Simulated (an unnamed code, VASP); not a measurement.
One calculation of Te2MoH, two programs

```
CELL_PARAMETERS angstrom
3.50460 0.00000 0.00000
-1.75230 3.03507 0.00000
0.00000 0.00000 20.73322
ATOMIC_POSITIONS crystal
Mo 0.00000 0.00000 0.28055
Te 0.33333 0.66667 0.36816
Te 0.33333 0.66667 0.19293
H 0.33333 0.16667 0.48874
```

Alike in both runs: task single point; functional PBE; dispersion D3(BJ); k mesh 9 × 9 × 1; occupations gaussian, width 0.05 eV; collinear spin.

```csv
,VASP,unnamed code
version,VASP 6.6.1,unnamed code
potentials or method,"VASP PAW PBE potentials, release 64 (Mo_sv, Te, H), cutoff 400 eV","scalar-relativistic, plane waves, PAW"
valence electrons in the cell,27,47
```

VASP gave:

* gap on the k mesh at the Fermi level (eV): 0.94
* least direct gap on the mesh (eV): 1.16
* rms of the force components (eV/Å): 0.046
* net moment per atom (μB): 0.25
* size of the moment on the site where the two differ most (μB): 0.36

**Question.** Estimate the unnamed code's values.

**Answer.** gap on the k mesh at the Fermi level (eV): 0.93; least direct gap on the mesh (eV): 1.16; rms of the force components (eV/Å): 0.043; net moment per atom (μB): 0.25; size of the moment on the site where the two differ most (μB): 0.81.

Site moments also hang on the region over which each program counts them. Atom by atom the forces differ by 0.006 eV/Å (rms over components). VASP's potentials hold 27 valence electrons a cell and the unnamed code's 47, so a difference there can come from the potentials and not from the codes. The unnamed code's warnings: stability check not made.

Spin-orbit coupling is off throughout.

Run times:

- unnamed code: 32 s of wall time on 1 thread of an Arm Neoverse V2, started by `dft run input.yaml --threads 1 --pin off --max-ram 3072MiB --backend cpu --events-out ev --progress --plain --runs-dir out`.

Each run was timed once on a host shared with other jobs, which can slow it. A run may also have computed things that aren't shown. The unnamed code was a development build. These times show the scale of the cost.
